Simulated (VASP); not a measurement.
BC:

```
B C
1.0
     2.73783    0.00000    0.00000
    -1.36891    2.37103    0.00000
     0.00000    0.00000    7.14000
B C
2 2
Direct
  0.00000 0.00000 0.75000
  0.00000 0.00000 0.25000
  0.33333 0.66667 0.75000
  0.66667 0.33333 0.25000
```

```yaml
Program: VASP 6.6.1
Task: relaxation of cell and atoms
Functional: PBE
Dispersion: D3(BJ)
Potentials_or_basis: VASP PAW PBE potentials, release 64 (B, C)
Cutoff: 600 eV
k_mesh: 6 × 6 × 4
Occupations: gaussian, width 0.1 eV
Spin: no spin polarisation
```

At the start: pressure -9.6 GPa; volume 11.59 Å³/atom.

Task: How do energy, volume and symmetry change on relaxing?

Result: Over 18 steps the energy falls by 91.3 meV/atom and the volume is 8.01 Å³/atom (-30.9 %); space group P6_3/mmc (No. 194, to 0.1 Å) before and after.

The path:
```tsv
step	energy change (eV)	largest force (eV/Å)	pressure (GPa)	volume (Å³)
1	0.0000	0.0000	-9.55	46.35
2	0.0734	0.0000	14.12	41.84
3	-0.0891	0.0000	-0.65	44.37
4	-0.0891	0.0000	-0.46	44.33
5	-0.0909	0.0000	-0.46	44.13
6	-0.0960	0.0000	-0.46	43.52
7	-0.1079	0.0000	-0.44	42.31
8	-0.1430	0.0000	0.03	39.90
9	-0.2273	0.0000	4.53	35.11
10	0.2451	0.0000	35.68	25.65
11	-0.2311	0.0000	4.92	34.74
12	-0.3116	0.0000	12.24	30.18
13	-0.2789	0.0000	6.78	33.23
14	-0.3259	0.0000	9.49	31.38
15	-0.3257	0.0000	9.98	31.13
16	-0.3466	0.0000	6.78	31.40
17	-0.3644	0.0000	-1.40	32.16
18	-0.3653	0.0000	-0.06	32.03
```

Final structure:
```xyz
4
Lattice="2.6997 0.0000 0.0000 -1.3499 2.3380 0.0000 0.0000 0.0000 5.0742" Properties=species:S:1:pos:R:3 pbc="T T T"
B     0.0000    0.0000    3.8056
B     0.0000    0.0000    1.2685
C     0.0000    1.5587    3.8056
C     1.3499    0.7793    1.2685
```

Caveat: the k points lie up to 0.45 Å⁻¹ apart in the final cell, too coarse for converged energies and pressures of a metal; the volume moved by over 15 % at a fixed basis, so the end points are rough.

The PBE+D3(BJ) cell relaxation behind this (4 atoms in its input) needed 2.4 min of wall time on one MPI rank of Intel Xeon (Emerald Rapids). Launch command: `mpirun -np 1 vasp_std > vasp.out`. The host was shared with other jobs.
